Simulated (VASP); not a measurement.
# WS2 (P-3m1) in VASP: a series of runs

Aim: see how the results for WS2 move with the level of theory and the settings. Levels: r2SCAN, PBE. Tasks: single point, relaxation of cell and atoms.

All numbers are computed with VASP 6.6.1; they aren't measurements. Logs are shortened: lines on timing, memory, paths and dates and some standing lists are left out, and cuts for length are marked.

## Step 1: The cell of the first run

Symmetry: P-3m1, No. 164, trigonal system. Conventional cell: a = 3.188 Å, b = 3.188 Å, c = 14.705 Å, α = 90.00°, β = 90.00°, γ = 120.00°. Within 3.2 Å of W (site symmetry 3m) lie 6 S at 2.42 Å and 6 W at 3.19 Å. Within 3.2 Å of S (site symmetry 3m) lie 3 W at 2.42 Å and 7 S at 3.14 to 3.19 Å. Within 3.2 Å of S (site symmetry 3m) lie 3 W at 2.42 Å and 7 S at 3.14 to 3.19 Å.

## Step 2: Single point, r2SCAN

File POSCAR:

```
WS2
1.0
    3.1878253564      0.0000000000      0.0000000000
   -1.5939126782      2.7607377414      0.0000000000
    0.0000000000      0.0000000000     14.7051441675
W S
2 4
Direct
    0.3333333333      0.6666666667      0.2489827228
    0.6666666667      0.3333333333      0.7510172772
    0.3333333333      0.6666666667      0.6441849963
    0.6666666667      0.3333333333      0.1421632863
    0.3333333333      0.6666666667      0.8578367137
    0.6666666667      0.3333333333      0.3558150037
```

File INCAR.step1:

```
SYSTEM = WS2
  ALGO = Normal
  EDIFF = 1E-5
  ENCUT = 550
  GGA = PE
  GGA_COMPAT = .False.
  ISMEAR = 0
  LASPH = .True.
  LCHARG = .False.
  LREAL = .False.
  LWAVE = .True.
  NBANDS = 35
  NELM = 120
  PREC = Accurate
  SIGMA = 0.02
```

File INCAR.step2:

```
SYSTEM = WS2
  ALGO = Normal
  EDIFF = 1E-6
  ENCUT = 550
  GGA_COMPAT = .False.
  ISIF = 2
  ISMEAR = 0
  ISTART = 1
  LASPH = .True.
  LCHARG = .True.
  LELF = .True.
  LMIXTAU = .True.
  LREAL = .False.
  LVHAR = .True.
  LWAVE = .False.
  METAGGA = R2SCAN
  NBANDS = 35
  NELM = 120
  PREC = Accurate
  SIGMA = 0.02
```

File KPOINTS:

```
k-points
0
Gamma
  12 12 2
  0 0 0
```

Potentials or basis: VASP PAW PBE potentials, release 64 (W_sv, S).

Run with:

```sh
cat potpaw_PBE.64/W_sv/POTCAR potpaw_PBE.64/S/POTCAR > POTCAR
cp INCAR.step1 INCAR
mpirun -np 1 vasp_std > vasp.out
cp INCAR.step2 INCAR
mpirun -np 1 vasp_std > vasp.out
```

OUTCAR:

```text
SYSTEM = WS2
   EDIFF = 1E-6
   ENCUT = 550
   ISIF = 2
   ISMEAR = 0
   ISTART = 1
   LASPH = .True.
   LREAL = .False.
   METAGGA = R2SCAN
   NELM = 120
   PREC = Accurate

 ion  position               nearest neighbor table
   1  0.333  0.667  0.249-   4 2.42   4 2.42   4 2.42   6 2.42   6 2.42   6 2.42
   2  0.667  0.333  0.751-   5 2.42   5 2.42   5 2.42   3 2.42   3 2.42   3 2.42
   3  0.333  0.667  0.644-   2 2.42   2 2.42   2 2.42
   4  0.667  0.333  0.142-   1 2.42   1 2.42   1 2.42
   5  0.333  0.667  0.858-   2 2.42   2 2.42   2 2.42
   6  0.667  0.333  0.356-   1 2.42   1 2.42   1 2.42

  LATTYP: Found a hexagonal cell.
 ALAT       =     3.1878253564
 C/A-ratio  =     4.6129077109

  Lattice vectors:

 A1 = (   3.1878253564,   0.0000000000,   0.0000000000)
 A2 = (  -1.5939126782,   2.7607377414,   0.0000000000)
 A3 = (   0.0000000000,   0.0000000000,  14.7051441675)

Analysis of symmetry for initial positions (statically):
=====================================================================
 Subroutine PRICEL returns:
 Original cell was already a primitive cell.

 Routine SETGRP: Setting up the symmetry group for a
 hexagonal supercell.

 Subroutine GETGRP returns: Found 12 space group operations
 (whereof 12 operations were pure point group operations)
 out of a pool of 24 trial point group operations.

The static configuration has the point symmetry D_3d.

Analysis of symmetry for dynamics (positions and initial velocities):
=====================================================================
 Subroutine PRICEL returns:
 Original cell was already a primitive cell.

 Routine SETGRP: Setting up the symmetry group for a
 hexagonal supercell.

 Subroutine GETGRP returns: Found 12 space group operations
 (whereof 12 operations were pure point group operations)
 out of a pool of 24 trial point group operations.

The dynamic configuration has the point symmetry D_3d.

 Subroutine INISYM returns: Found 12 space group operations
 (whereof 12 operations are pure point group operations),
 and found     1 'primitive' translations

----------------------------------------------------------------------------------------

                                     Primitive cell

  volume of cell :     129.4163

  direct lattice vectors                    reciprocal lattice vectors
     3.187825356  0.000000000  0.000000000     0.313693471  0.181111010  0.000000000
    -1.593912678  2.760737741  0.000000000     0.000000000  0.362222020  0.000000000
     0.000000000  0.000000000 14.705144168     0.000000000  0.000000000  0.068003414

  length of vectors
     3.187825356  3.187825356 14.705144168     0.362222019  0.362222020  0.068003414

  position of ions in fractional coordinates (direct lattice)
     0.333333333  0.666666667  0.248982723
     0.666666667  0.333333333  0.751017277
     0.333333333  0.666666667  0.644184996
     0.666666667  0.333333333  0.142163286
     0.333333333  0.666666667  0.857836714
     0.666666667  0.333333333  0.355815004

  ion indices of the primitive-cell ions
   primitive index   ion index
                 1           1
                 2           2
                 3           3
                 4           4
                 5           5
                 6           6

----------------------------------------------------------------------------------------

 KPOINTS: k-points

Automatic generation of k-mesh.
 Grid dimensions read from file:
 generate k-points for:   12   12    2

 Generating k-lattice:

  Cartesian coordinates                     Fractional coordinates (reciprocal lattice)
     0.026141123  0.015092584  0.000000000     0.083333333 -0.000000000  0.000000000
     0.000000000  0.030185168  0.000000000     0.000000000  0.083333333  0.000000000
     0.000000000  0.000000000  0.034001707     0.000000000  0.000000000  0.500000000

  Length of vectors
     0.030185168  0.030185168  0.034001707

  Shift w.r.t. Gamma in fractional coordinates (k-lattice)
     0.000000000  0.000000000  0.000000000

 Subroutine IBZKPT returns following result:
 ===========================================

 Found     38 irreducible k-points:

 Following reciprocal coordinates:
            Coordinates               Weight
  0.000000  0.000000  0.000000      1.000000
  0.083333 -0.000000  0.000000      6.000000
  0.166667  0.000000  0.000000      6.000000
  0.250000  0.000000  0.000000      6.000000
  0.333333 -0.000000  0.000000      6.000000
  0.416667  0.000000  0.000000      6.000000
[... 16 lines left out ...]
  0.250000  0.000000  0.500000      6.000000
  0.333333 -0.000000  0.500000      6.000000
 [... further k-points ...]
   k-points           NKPTS =     38   k-points in BZ     NKDIM =     38   number of bands    NBANDS=     35
   number of dos      NEDOS =    301   number of ions     NIONS =      6
   total plane-waves  NPLWV =  64512
   dimension x,y,z NGX =    24 NGY =   24 NGZ =  112
   dimension x,y,z NGXF=    48 NGYF=   48 NGZF=  224
   ions per type =               2   4
   NGX,Y,Z   is equivalent  to a cutoff of  12.52, 12.52, 12.66 a.u.
   NGXF,Y,Z  is equivalent  to a cutoff of  25.03, 25.03, 25.32 a.u.
 SYSTEM =  WS2
   PREC   = accura    normal or accurate (medium, high low for compatibility)
   ISTART =      1    job   : 0-new  1-cont  2-samecut
   ICHARG =      0    charge: 1-file 2-atom 10-const
   ISPIN  =      1    spin polarized calculation?
   LNONCOLLINEAR =      F non collinear calculations
   LSORBIT =      F    spin-orbit coupling
   LASPH  =      T    aspherical Exc in radial PAW
   ENCUT  =  550.0 eV  40.42 Ry    6.36 a.u.   6.10  6.10 28.12*2*pi/ulx,y,z
   NELM   =    120;   NELMIN=  2; NELMDL=  0     # of ELM steps
   EDIFF  = 0.1E-05   stopping-criterion for ELM
   LREAL  =      F    real-space projection
   EDIFFG = 0.1E-04   stopping-criterion for IOM
   NSW    =      0    number of steps for IOM
   IBRION =     -1    ionic relax: 0-MD 1-quasi-New 2-CG
   NFREE  =      0    steps in history (QN), initial steepest desc. (CG)
   ISIF   =      2    stress and relaxation
   ISYM   =      2    0-nonsym 1-usesym 2-fastsym
   POTIM  = 0.5000    time-step for ionic-motion
   TEBEG  =    0.0;   TEEND  =   0.0 temperature during run
   PSTRESS=    0.0 pullay stress
   NELECT =      52.0000    total number of electrons
   NUPDOWN=      -1.0000    fix difference up-down
   EMIN   =  10.00;   EMAX   =-10.00  energy-range for DOS
   EFERMI =   0.00;   METHOD = LEGACY
   ISMEAR =     0;   SIGMA  =   0.02  broadening in eV -4-tet -1-fermi 0-gaus
   EFERMI_NEDOS =   21; number of points for ismear=-14 and -15
   IALGO  =     38    algorithm
   IMIX   =      4    mixing-type and parameters
     AMIX     =   0.40;   BMIX     =  1.00
     AMIX_MAG =   1.60;   BMIX_MAG =  1.00
  volume/ion in A,a.u.               =      21.57       145.56
  Fermi-wavevector in a.u.,A,eV,Ry     =   1.208035  2.282856 19.855653  1.459349
  Thomas-Fermi vector in A             =   2.343655
   LORBIT       =      0    0 simple, 1 ext, 2 COOP (PROOUT), +10 PAW based schemes
   METAGGA = R2SCAN    functional components
   LHFCALC =     F    Hartree Fock is set to
   AEXX    =    0.0000 exact exchange contribution
   IVDW    =     0    specifies the selected vdW correction
   LEPSILON=     F    determine dielectric tensor
   LRPA    =     F    only Hartree local field effects (RPA)
 non-spin polarized calculation
 Gauss-broadening in eV      SIGMA  =   0.02
  energy-cutoff  :      550.00
  volume of cell :      129.42
 maximum number of plane-waves:      3840
   NGX = 13   NGY = 13   NGZ = 57

 number of electron      52.0000003 magnetization

 Free energy of the ion-electron system (eV)
  ---------------------------------------------------
  ext. energy  EPLUGINS =         0.00000000
  ---------------------------------------------------
  free energy    TOTEN  =      -140.12119091 eV

  energy without entropy =     -140.12119091  energy(sigma->0) =     -140.12119091

 E-fermi :   4.9411     XC(G=0): -10.1865

 val. band max:        4.6502001476   @ k =   0.0000   0.0000   0.0000
 cond. band min:       6.3733236968   @ k =   0.3333   0.3333   0.5000
 fundamental gap:      1.7231235493
 Fermi energy:         4.9410951849

 k-point     1 :       0.0000    0.0000    0.0000
  band No.  band energies     occupation
      1     -71.5473      2.00000
      2     -71.5473      2.00000
      3     -35.1235      2.00000
      4     -35.1235      2.00000
      5     -34.9736      2.00000
      6     -34.9736      2.00000
[... 27 lines left out ...]
     34       7.6317      0.00000
     35      10.0303      0.00000

 k-point     2 :       0.0833   -0.0000    0.0000
  band No.  band energies     occupation
      1     -71.5461      2.00000
      2     -71.5461      2.00000
      3     -35.1191      2.00000
      4     -35.1191      2.00000
      5     -34.9974      2.00000
      6     -34.9974      2.00000
[... 27 lines left out ...]
     34       7.7210      0.00000
     35      10.5092      0.00000

 k-point     3 :       0.1667    0.0000    0.0000
  band No.  band energies     occupation
      1     -71.5427      2.00000
      2     -71.5427      2.00000
      3     -35.1072      2.00000
      4     -35.1072      2.00000
      5     -35.0619      2.00000
      6     -35.0619      2.00000
[... 27 lines left out ...]
     34       8.2241      0.00000
     35      11.3002      0.00000
[... 723 lines left out ...]
 k-point    23 :       0.2500    0.0000    0.5000
  band No.  band energies     occupation
      1     -71.5380      2.00000
      2     -71.5380      2.00000
      3     -35.1489      2.00000
      4     -35.1489      2.00000
      5     -35.0909      2.00000
      6     -35.0909      2.00000
[... 27 lines left out ...]
     34       8.7364      0.00000
     35      11.8630      0.00000

 k-point    24 :       0.3333   -0.0000    0.5000
  band No.  band energies     occupation
      1     -71.5334      2.00000
      2     -71.5334      2.00000
      3     -35.2347      2.00000
      4     -35.2347      2.00000
      5     -35.0746      2.00000
      6     -35.0746      2.00000
[... 27 lines left out ...]
     34       9.1126      0.00000
     35      11.5807      0.00000

 [... further k-points ...]
[... 5 lines left out ...]
  --------------------------------------------------------------------------------------
  -------------------------------------------------------------------------------------
  Total       -0.9119252     -0.9119252     -1.9463270      0.0000000      0.0000000      0.0000000
  in kB      -11.2896598    -11.2896598    -24.0955820      0.0000000      0.0000000      0.0000000
  external PRESSURE =     -15.5583005 kB  Pullay stress =       0.0000000 kB

 VOLUME and BASIS-vectors are now :
 -----------------------------------------------------------------------------
  energy-cutoff  :      550.00
  volume of cell :      129.42
      direct lattice vectors                 reciprocal lattice vectors
     3.187825356  0.000000000  0.000000000     0.313693471  0.181111010  0.000000000
    -1.593912678  2.760737741  0.000000000     0.000000000  0.362222020  0.000000000
     0.000000000  0.000000000 14.705144168     0.000000000  0.000000000  0.068003414

 POSITION                                       TOTAL-FORCE (eV/Angst)
 -----------------------------------------------------------------------------------
     -0.00000      1.84049      3.66133         0.000000     -0.000000      0.003465
      1.59391      0.92025     11.04382        -0.000000      0.000000     -0.003465
     -0.00000      1.84049      9.47283        -0.000000     -0.000000      0.243298
      1.59391      0.92025      2.09053        -0.000000     -0.000000      0.238949
     -0.00000      1.84049     12.61461        -0.000000      0.000000     -0.238949
      1.59391      0.92025      5.23231         0.000000      0.000000     -0.243298
 -----------------------------------------------------------------------------------
    total drift:                               -0.000000      0.000000      0.000000

  FREE ENERGIE OF THE ION-ELECTRON SYSTEM (eV)
  ---------------------------------------------------
  free  energy   TOTEN  =      -140.1211909064 eV

  energy  without entropy=     -140.1211909064  energy(sigma->0) =     -140.12119091
```

Wall time 5.8 min (1 thread of Intel Xeon 6975P-C (Granite Rapids), shared host); peak memory 0.35 GiB.

Results:

```
Free energy            : -140.1212 eV
Pressure               : -1.6 GPa
Largest force          : 0.243 eV/Å
Band gap on the k mesh : 1.72 eV (least direct gap 1.92 eV)
```

Forces in eV/Å, atoms in the order of the input:
```
W    0.000  0.000  0.003
W    0.000  0.000 -0.003
S    0.000  0.000  0.243
S    0.000  0.000  0.239
S    0.000  0.000 -0.239
S    0.000  0.000 -0.243
```

Caveat: the PAW data sets were made with another functional, which shifts forces and pressure a little; spin-orbit coupling is left out, which moves the levels of the heavy elements.

## Step 3: Relaxation of cell and atoms, PBE

This run uses another cell than the first one, of 21.52 Å³/atom.

File INCAR:

```
SYSTEM = WS2
PREC = Accurate
ENCUT = 500
EDIFF = 1E-7
ISMEAR = 0
SIGMA = 0.02
LREAL = .FALSE.
LASPH = .TRUE.
NELM = 120
ALGO = Normal
ISIF = 3
LWAVE = .FALSE.
LCHARG = .FALSE.
GGA = PE
IBRION = 2
NSW = 100
EDIFFG = -0.01
GGA_COMPAT = .FALSE.
NELMIN = 4
```

File KPOINTS:

```
regular mesh
0
G
  12 12 2
  0 0 0
```

File POSCAR:

```
WS2
1.0
    3.1855605633      0.0000000000      0.0000000000
   -1.5927802817      2.7587763731      0.0000000000
    0.0000000000      0.0000000000     14.6934855453
W S
2 4
Direct
    0.3333333333      0.6666666667      0.2488353841
    0.6666666667      0.3333333333      0.7511646159
    0.3333333333      0.6666666667      0.6441817004
    0.6666666667      0.3333333333      0.1419262088
    0.3333333333      0.6666666667      0.8580737912
    0.6666666667      0.3333333333      0.3558182996
```

Potentials or basis: VASP PAW PBE potentials, release 64 (W_sv, S).

Run with:

```sh
cat potpaw_PBE.64/W_sv/POTCAR potpaw_PBE.64/S/POTCAR > POTCAR
mpirun -np 1 vasp_std > vasp.out
```

Wall time 4 min (1 thread of Intel Xeon 6975P-C (Granite Rapids), shared host); peak memory 0.31 GiB.

Results (log left out):

| Property | Result |
| --- | --- |
| Free energy | -47.3631 eV |
| Relaxed volume | 21.54 Å³/atom |
| Relaxed cell | a = 3.187 Å, b = 3.187 Å, c = 14.689 Å, α = 90.00°, β = 90.00°, γ = 120.00° |
| Space group after relaxing (to 0.1 Å) | P6_3/mmc (No. 194) |
| Energy gained by relaxing | 0.0 meV/atom |
| Ionic steps | 6 |
| Pressure after relaxing | 0.0 GPa |
| Largest force after relaxing | 0.009 eV/Å |
| Band gap on the k mesh | 1.62 eV (least direct gap 1.80 eV) |

Forces in eV/Å, atoms in the order of the input:
```
W    0.000  0.000 -0.005
W    0.000  0.000  0.005
S    0.000  0.000 -0.009
S    0.000  0.000 -0.003
S    0.000  0.000  0.003
S    0.000  0.000  0.009
```

Final structure:
```
W S
1.0
     3.18738    0.00000    0.00000
    -1.59369    2.76035    0.00000
     0.00000    0.00000   14.68906
W S
2 4
Direct
  0.33333 0.66667 0.24887
  0.66667 0.33333 0.75113
  0.33333 0.66667 0.64419
  0.66667 0.33333 0.14190
  0.33333 0.66667 0.85810
  0.66667 0.33333 0.35581
```

Levels at points of the mesh, in eV from the valence-band top:
```tsv
k point	band 22	band 23	band 24	band 25	band 26	band 27	band 28	band 29	band 30	band 31
(0.00, 0.00, 0.00)	-1.81	-1.80	-1.80	-0.45	0.00	2.68	2.68	2.68	2.68	2.82
(0.50, 0.00, 0.00)	-2.33	-1.47	-1.46	-1.13	-1.11	2.64	2.65	3.06	3.12	3.72
(0.00, 0.00, 0.50)	-1.81	-1.80	-1.80	-0.20	-0.18	2.68	2.68	2.68	2.68	2.83
(0.50, 0.00, 0.50)	-2.33	-1.47	-1.47	-1.12	-1.12	2.65	2.65	3.09	3.09	3.84
```

Caveat: spin-orbit coupling is left out, which moves the levels of the heavy elements; this functional lacks dispersion, which binds the layers, so the pressure and a relaxed spacing across them are unreliable. A k mesh can miss the band edges.
